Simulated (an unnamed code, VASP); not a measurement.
**Two plane-wave programs on As**

```
As
1.0
     0.00000    2.09161    2.09161
     2.09161    0.00000    2.09161
     2.09161    2.09161    0.00000
As
1
Direct
  0.00000 0.00000 0.00000
```

Alike in both runs: task relaxation of cell and atoms; functional LDA; k mesh 13 × 13 × 13; occupations fermi-dirac, width 0.1 eV; no spin polarisation.

```csv
,VASP,unnamed code
version,VASP 6.6.1,unnamed code
potentials or method,"VASP PAW LDA potentials, release 64 (As), cutoff 600 eV","plane waves (420 eV) with PAW, scalar-relativistic"
valence electrons in the cell,5,15
```

The unnamed code gave:

| Property | Result |
| --- | --- |
| relaxed volume (Å³/atom) | 18.15 |
| relaxed cell length with the largest relative difference (Å) | 2.950 |

Q: What did VASP give for the same quantities?

A: Relaxed volume (Å³/atom): 18.20; relaxed cell length with the largest relative difference (Å): 2.952.

LDA's correlation is that of Perdew and Zunger in VASP and of Perdew and Wang (1992) in the unnamed code. VASP's potentials hold 5 valence electrons a cell and the unnamed code's 15, so a difference there can come from the potentials and not from the codes.

Cost of the runs:

|  | VASP | unnamed code |
| --- | --- | --- |
| wall time | not given | 2.5 s |
| run on | 1 core | 2 threads |
| processor | Intel Xeon 8259CL | Arm Neoverse V1 |
| launch command | `mpirun -np 1 vasp_std > vasp.out` | not recorded |

Each time is that of a single run on a shared host, so it is rough. The unnamed code's time covers its whole relaxation, of 4 steps. The unnamed code was a development build. These times show the scale of the cost.
